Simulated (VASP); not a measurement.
# InSb (Pmm2) in VASP: single point with PBE

Aim: the single point of InSb with PBE.

All numbers are computed with VASP 6.6.1; they aren't measurements. Logs are shortened: lines on timing, memory, paths and dates and some standing lists are left out, and cuts for length are marked.

### 1 The cell of the first run

It takes space group Pmm2 (No. 25, orthorhombic). Conventional cell: a = 3.094 Å, b = 6.282 Å, c = 3.099 Å, α = 90.00°, β = 90.00°, γ = 90.00°. In (site symmetry mm2) has 4 In at 3.09 to 3.10 Å and 2 Sb at 3.14 Å within 4.1 Å. Within 4.1 Å of Sb (site symmetry mm2) lie 4 Sb at 3.09 to 3.10 Å and 2 In at 3.14 Å.

### 2 Single point, PBE

Contents of INCAR:

```
  ALGO = Normal
  EDIFF = 1E-7
  ENCUT = 520
  GGA = PE
  ISIF = 2
  ISMEAR = 0
  LASPH = T
  LCHARG = F
  LREAL = F
  LWAVE = F
  NBANDS = 16
  NELM = 80
  PREC = Accurate
  SIGMA = 0.1
```

Contents of KPOINTS:

```
k-points
0
Gamma
  6 4 6
```

Contents of POSCAR:

```
InSb
1.0
    3.0941385741      0.0000000000      0.0000000000
    0.0000000000      6.2817878347      0.0000000000
    0.0000000000      0.0000000000      3.0985008316
In Sb
1 1
Direct
    0.0000000000      0.0000000000     -0.1294973754
    0.0000000000      0.5000000000      0.8794973754
```

Potentials or basis: VASP PAW PBE potentials, release 64 (In_d, Sb).

Run with:

```
$ cat potpaw_PBE.64/In_d/POTCAR potpaw_PBE.64/Sb/POTCAR > POTCAR
$ mpirun -np 1 vasp_std > vasp.out
```

OUTCAR:

```text
EDIFF = 1E-7
   ENCUT = 520
   GGA = PE
   ISIF = 2
   ISMEAR = 0
   LASPH = T
   LREAL = F
   NELM = 80
   PREC = Accurate

 ion  position               nearest neighbor table
   1  0.000  0.000  0.871-   2 3.14   2 3.14
   2  0.000  0.500  0.879-   1 3.14   1 3.14

  LATTYP: Found a simple orthorhombic cell.
 ALAT       =     3.0941385741
 B/A-ratio  =     1.0014098456
 C/A-ratio  =     2.0302218806

  Lattice vectors:

 A1 = (  -3.0941385741,   0.0000000000,   0.0000000000)
 A2 = (   0.0000000000,   0.0000000000,   3.0985008316)
 A3 = (   0.0000000000,   6.2817878347,   0.0000000000)

Analysis of symmetry for initial positions (statically):
=====================================================================
 Subroutine PRICEL returns:
 Original cell was already a primitive cell.

 Routine SETGRP: Setting up the symmetry group for a
 simple orthorhombic supercell.

 Subroutine GETGRP returns: Found  4 space group operations
 (whereof  4 operations were pure point group operations)
 out of a pool of  8 trial point group operations.

The static configuration has the point symmetry C_2v.

Analysis of symmetry for dynamics (positions and initial velocities):
=====================================================================
 Subroutine PRICEL returns:
 Original cell was already a primitive cell.

 Routine SETGRP: Setting up the symmetry group for a
 simple orthorhombic supercell.

 Subroutine GETGRP returns: Found  4 space group operations
 (whereof  4 operations were pure point group operations)
 out of a pool of  8 trial point group operations.

The dynamic configuration has the point symmetry C_2v.

 Subroutine INISYM returns: Found  4 space group operations
 (whereof  4 operations are pure point group operations),
 and found     1 'primitive' translations

----------------------------------------------------------------------------------------

                                     Primitive cell

  volume of cell :      60.2247

  direct lattice vectors                    reciprocal lattice vectors
     3.094138574  0.000000000  0.000000000     0.323191730  0.000000000  0.000000000
     0.000000000  6.281787835  0.000000000     0.000000000  0.159190349  0.000000000
     0.000000000  0.000000000  3.098500832     0.000000000  0.000000000  0.322736722

  length of vectors
     3.094138574  6.281787835  3.098500832     0.323191730  0.159190349  0.322736722

  position of ions in fractional coordinates (direct lattice)
     0.000000000  0.000000000  0.870502625
     0.000000000  0.500000000  0.879497375

  ion indices of the primitive-cell ions
   primitive index   ion index
                 1           1
                 2           2

----------------------------------------------------------------------------------------

 KPOINTS: k-points

Automatic generation of k-mesh.
 Grid dimensions read from file:
 generate k-points for:    6    4    6

 Generating k-lattice:

  Cartesian coordinates                     Fractional coordinates (reciprocal lattice)
     0.053865288  0.000000000  0.000000000     0.166666667  0.000000000  0.000000000
     0.000000000  0.039797587  0.000000000     0.000000000  0.250000000  0.000000000
     0.000000000  0.000000000  0.053789454     0.000000000  0.000000000  0.166666667

  Length of vectors
     0.053865288  0.039797587  0.053789454

  Shift w.r.t. Gamma in fractional coordinates (k-lattice)
     0.000000000  0.000000000  0.000000000

 Subroutine IBZKPT returns following result:
 ===========================================

 Found     48 irreducible k-points:

 Following reciprocal coordinates:
            Coordinates               Weight
  0.000000  0.000000  0.000000      1.000000
  0.166667  0.000000  0.000000      2.000000
  0.333333  0.000000  0.000000      2.000000
  0.500000  0.000000  0.000000      1.000000
  0.000000  0.250000  0.000000      2.000000
  0.166667  0.250000  0.000000      4.000000
[... 16 lines left out ...]
  0.333333  0.500000  0.166667      4.000000
  0.500000  0.500000  0.166667      2.000000
 [... further k-points ...]
   k-points           NKPTS =     48   k-points in BZ     NKDIM =     48   number of bands    NBANDS=     16
   number of dos      NEDOS =    301   number of ions     NIONS =      2
   total plane-waves  NPLWV =  27648
   dimension x,y,z NGX =    24 NGY =   48 NGZ =   24
   dimension x,y,z NGXF=    48 NGYF=   96 NGZF=   48
   ions per type =               1   1
   NGX,Y,Z   is equivalent  to a cutoff of  12.90, 12.70, 12.88 a.u.
   NGXF,Y,Z  is equivalent  to a cutoff of  25.79, 25.41, 25.75 a.u.
 SYSTEM =  unknown system
   PREC   = accura    normal or accurate (medium, high low for compatibility)
   ISTART =      0    job   : 0-new  1-cont  2-samecut
   ICHARG =      2    charge: 1-file 2-atom 10-const
   ISPIN  =      1    spin polarized calculation?
   LNONCOLLINEAR =      F non collinear calculations
   LSORBIT =      F    spin-orbit coupling
   LASPH  =      T    aspherical Exc in radial PAW
   ENCUT  =  520.0 eV  38.22 Ry    6.18 a.u.   5.75 11.68  5.76*2*pi/ulx,y,z
   NELM   =     80;   NELMIN=  2; NELMDL= -5     # of ELM steps
   EDIFF  = 0.1E-06   stopping-criterion for ELM
   LREAL  =      F    real-space projection
   EDIFFG = 0.1E-05   stopping-criterion for IOM
   NSW    =      0    number of steps for IOM
   IBRION =     -1    ionic relax: 0-MD 1-quasi-New 2-CG
   NFREE  =      0    steps in history (QN), initial steepest desc. (CG)
   ISIF   =      2    stress and relaxation
   ISYM   =      2    0-nonsym 1-usesym 2-fastsym
   POTIM  = 0.5000    time-step for ionic-motion
   TEBEG  =    0.0;   TEEND  =   0.0 temperature during run
   PSTRESS=    0.0 pullay stress
   NELECT =      18.0000    total number of electrons
   NUPDOWN=      -1.0000    fix difference up-down
   EMIN   =  10.00;   EMAX   =-10.00  energy-range for DOS
   EFERMI =   0.00;   METHOD = LEGACY
   ISMEAR =     0;   SIGMA  =   0.10  broadening in eV -4-tet -1-fermi 0-gaus
   EFERMI_NEDOS =   21; number of points for ismear=-14 and -15
   IALGO  =     38    algorithm
   IMIX   =      4    mixing-type and parameters
     AMIX     =   0.40;   BMIX     =  1.00
     AMIX_MAG =   1.60;   BMIX_MAG =  1.00
  volume/ion in A,a.u.               =      30.11       203.21
  Fermi-wavevector in a.u.,A,eV,Ry     =   1.094563  2.068424 16.300709  1.198068
  Thomas-Fermi vector in A             =   2.230870
   LORBIT       =      0    0 simple, 1 ext, 2 COOP (PROOUT), +10 PAW based schemes
   GGA     = PE    functional components
   LHFCALC =     F    Hartree Fock is set to
   AEXX    =    0.0000 exact exchange contribution
   IVDW    =     0    specifies the selected vdW correction
   LEPSILON=     F    determine dielectric tensor
   LRPA    =     F    only Hartree local field effects (RPA)
 non-spin polarized calculation
 Gauss-broadening in eV      SIGMA  =   0.10
  energy-cutoff  :      520.00
  volume of cell :       60.22
 maximum number of plane-waves:      1640
 NGX is ok and might be reduce to    24
   NGX = 11   NGY = 23   NGZ = 11

 number of electron      17.9999996 magnetization

 Free energy of the ion-electron system (eV)
  ---------------------------------------------------
  ext. energy  EPLUGINS =         0.00000000
  ---------------------------------------------------
  free energy    TOTEN  =        -6.67865099 eV

  energy without entropy =       -6.67413904  energy(sigma->0) =       -6.67639502

 E-fermi :   6.3698     XC(G=0):  -9.5428

 val. band max:        6.2996512550   @ k =   0.5000   0.2500   0.1667
 cond. band min:       6.4240972605   @ k =   0.5000   0.0000   0.3333
 fundamental gap:      0.1244460054
 Fermi energy:         6.3697870407

 k-point     1 :       0.0000    0.0000    0.0000
  band No.  band energies     occupation
      1      -8.5759      2.00000
      2      -8.3423      2.00000
      3      -8.0153      2.00000
      4      -8.0134      2.00000
      5      -7.9469      2.00000
      6      -4.9504      2.00000
[... 8 lines left out ...]
     15      15.0891      0.00000
     16      15.7667      0.00000

 k-point     2 :       0.1667    0.0000    0.0000
  band No.  band energies     occupation
      1      -8.5006      2.00000
      2      -8.2806      2.00000
      3      -8.0710      2.00000
      4      -8.0106      2.00000
      5      -7.9906      2.00000
      6      -4.5381      2.00000
[... 8 lines left out ...]
     15      15.5083      0.00000
     16      15.5896      0.00000

 k-point     3 :       0.3333    0.0000    0.0000
  band No.  band energies     occupation
      1      -8.4230      2.00000
      2      -8.1828      2.00000
      3      -8.0852      2.00000
      4      -8.0766      2.00000
      5      -8.0010      2.00000
      6      -3.3839      2.00000
[... 8 lines left out ...]
     15      16.5407      0.00000
     16      16.9697      0.00000

 k-point     4 :       0.5000    0.0000    0.0000
  band No.  band energies     occupation
      1      -8.4018      2.00000
      2      -8.2371      2.00000
      3      -8.1189      2.00000
      4      -7.9962      2.00000
      5      -7.9707      2.00000
      6      -2.3589      2.00000
[... 8 lines left out ...]
     15      17.7289      0.00000
     16      18.0889      0.00000

 k-point     5 :       0.0000    0.2500    0.0000
  band No.  band energies     occupation
      1      -8.5759      2.00000
      2      -8.3347      2.00000
      3      -8.0156      2.00000
      4      -8.0137      2.00000
      5      -7.9469      2.00000
      6      -4.8891      2.00000
[... 8 lines left out ...]
     15      15.2883      0.00000
     16      17.4436      0.00000

 k-point     6 :       0.1667    0.2500    0.0000
  band No.  band energies     occupation
      1      -8.5004      2.00000
      2      -8.2739      2.00000
      3      -8.0717      2.00000
      4      -8.0108      2.00000
      5      -7.9906      2.00000
      6      -4.4781      2.00000
[... 8 lines left out ...]
     15      15.5104      0.00000
     16      17.8178      0.00000

 k-point     7 :       0.3333    0.2500    0.0000
  band No.  band energies     occupation
      1      -8.4222      2.00000
      2      -8.1839      2.00000
      3      -8.0805      2.00000
      4      -8.0766      2.00000
      5      -8.0012      2.00000
      6      -3.3346      2.00000
[... 8 lines left out ...]
     15      16.5425      0.00000
     16      17.0167      0.00000

 k-point     8 :       0.5000    0.2500    0.0000
  band No.  band energies     occupation
      1      -8.4011      2.00000
      2      -8.2382      2.00000
      3      -8.1189      2.00000
      4      -7.9964      2.00000
      5      -7.9667      2.00000
      6      -2.3317      2.00000
[... 8 lines left out ...]
     15      17.4253      0.00000
     16      17.6479      0.00000

 k-point     9 :       0.0000    0.5000    0.0000
  band No.  band energies     occupation
      1      -8.5759      2.00000
      2      -8.3271      2.00000
      3      -8.0158      2.00000
      4      -8.0139      2.00000
      5      -7.9469      2.00000
      6      -4.8200      2.00000
[... 8 lines left out ...]
     15      15.3826      0.00000
     16      17.0757      0.00000
[... 172 lines left out ...]
 k-point    19 :       0.3333    0.2500    0.1667
  band No.  band energies     occupation
      1      -8.2908      2.00000
      2      -8.1761      2.00000
      3      -8.1384      2.00000
      4      -8.0689      2.00000
      5      -8.0548      2.00000
      6      -2.9253      2.00000
[... 8 lines left out ...]
     15      15.8452      0.00000
     16      17.0016      0.00000

 k-point    20 :       0.5000    0.2500    0.1667
  band No.  band energies     occupation
      1      -8.2726      2.00000
      2      -8.2294      2.00000
      3      -8.1855      2.00000
      4      -8.0491      2.00000
      5      -7.9495      2.00000
      6      -1.9179      2.00000
[... 8 lines left out ...]
     15      14.2764      0.00000
     16      15.7943      0.00000

 k-point    21 :       0.0000    0.5000    0.1667
  band No.  band energies     occupation
      1      -8.5019      2.00000
      2      -8.2669      2.00000
      3      -8.0737      2.00000
      4      -8.0092      2.00000
      5      -7.9899      2.00000
      6      -4.4127      2.00000
[... 8 lines left out ...]
     15      17.0678      0.00000
     16      17.7451      0.00000

 k-point    22 :       0.1667    0.5000    0.1667
  band No.  band energies     occupation
      1      -8.3939      2.00000
      2      -8.2380      2.00000
      3      -8.0722      2.00000
      4      -8.0619      2.00000
      5      -8.0392      2.00000
      6      -4.0035      2.00000
[... 8 lines left out ...]
     15      17.8083      0.00000
     16      17.8392      0.00000

 k-point    23 :       0.3333    0.5000    0.1667
  band No.  band energies     occupation
      1      -8.2897      2.00000
      2      -8.1771      2.00000
      3      -8.1383      2.00000
      4      -8.0653      2.00000
      5      -8.0553      2.00000
      6      -2.8710      2.00000
[... 8 lines left out ...]
     15      15.0376      0.00000
     16      16.1483      0.00000

 k-point    24 :       0.5000    0.5000    0.1667
  band No.  band energies     occupation
      1      -8.2715      2.00000
      2      -8.2304      2.00000
      3      -8.1855      2.00000
      4      -8.0495      2.00000
      5      -7.9465      2.00000
      6      -1.8869      2.00000
[... 8 lines left out ...]
     15      13.8568      0.00000
     16      14.6866      0.00000

 [... further k-points ...]
[... 5 lines left out ...]
  --------------------------------------------------------------------------------------
  -------------------------------------------------------------------------------------
  Total       -0.0610139     -0.0667830     -0.1247070      0.0000000      0.0000000      0.0000000
  in kB       -1.6231720     -1.7766496     -3.3176201      0.0000000      0.0000000      0.0000000
  external PRESSURE =      -2.2391472 kB  Pullay stress =       0.0000000 kB

 VOLUME and BASIS-vectors are now :
 -----------------------------------------------------------------------------
  energy-cutoff  :      520.00
  volume of cell :       60.22
      direct lattice vectors                 reciprocal lattice vectors
     3.094138574  0.000000000  0.000000000     0.323191730  0.000000000  0.000000000
     0.000000000  6.281787835  0.000000000     0.000000000  0.159190349  0.000000000
     0.000000000  0.000000000  3.098500832     0.000000000  0.000000000  0.322736722

 POSITION                                       TOTAL-FORCE (eV/Angst)
 -----------------------------------------------------------------------------------
      0.00000      0.00000      2.69725         0.000000      0.000000      0.003157
      0.00000      3.14089      2.72512         0.000000      0.000000     -0.003157
 -----------------------------------------------------------------------------------
    total drift:                                0.000000     -0.000000     -0.000564

  FREE ENERGIE OF THE ION-ELECTRON SYSTEM (eV)
  ---------------------------------------------------
  free  energy   TOTEN  =        -6.6786509931 eV

  energy  without entropy=       -6.6741390431  energy(sigma->0) =       -6.67639502
```

Wall time 55 s (1 thread of AMD EPYC 9R45, shared host); peak memory 0.17 GiB.

Results:

```yaml
Free_energy: -6.6787 eV
Pressure: -0.2 GPa
Largest_force: 0.003 eV/Å
Band_gap_on_the_k_mesh: zero (band 9 reaches 10.60 eV, above the bottom of band 10 at 4.81 eV)
```

Forces in eV/Å, atoms in the order of the input:
```
In   0.000  0.000  0.003
Sb   0.000  0.000 -0.003
```

Levels at points of the mesh, in eV from the Fermi level:
| k point | band 6 | band 7 | band 8 | band 9 | band 10 | band 11 | band 12 | band 13 |
| --- | --- | --- | --- | --- | --- | --- | --- | --- |
| (0.00, 0.00, 0.00) | -11.32 | -6.80 | -4.35 | 4.23 | 4.27 | 5.01 | 7.84 | 8.29 |
| (0.50, 0.00, 0.00) | -8.73 | -4.78 | -3.36 | -2.06 | -1.56 | 3.07 | 6.33 | 7.57 |
| (0.00, 0.50, 0.00) | -11.19 | -7.95 | -0.90 | 0.22 | 4.40 | 4.44 | 7.91 | 7.97 |
| (0.50, 0.50, 0.00) | -8.67 | -4.72 | -4.51 | -2.33 | 1.61 | 3.02 | 5.77 | 6.48 |
| (0.00, 0.00, 0.50) | -8.75 | -4.78 | -3.38 | -2.08 | -1.56 | 3.06 | 6.36 | 7.56 |
| (0.50, 0.00, 0.50) | -5.99 | -2.68 | -2.67 | 0.09 | 0.47 | 0.95 | 0.97 | 2.92 |
| (0.00, 0.50, 0.50) | -8.69 | -4.74 | -4.51 | -2.33 | 1.60 | 3.00 | 5.77 | 6.50 |
| (0.50, 0.50, 0.50) | -5.97 | -2.49 | -2.47 | -1.53 | 0.31 | 0.32 | 3.25 | 4.48 |

Caveat: spin-orbit coupling is left out, which moves the levels of the heavy elements.
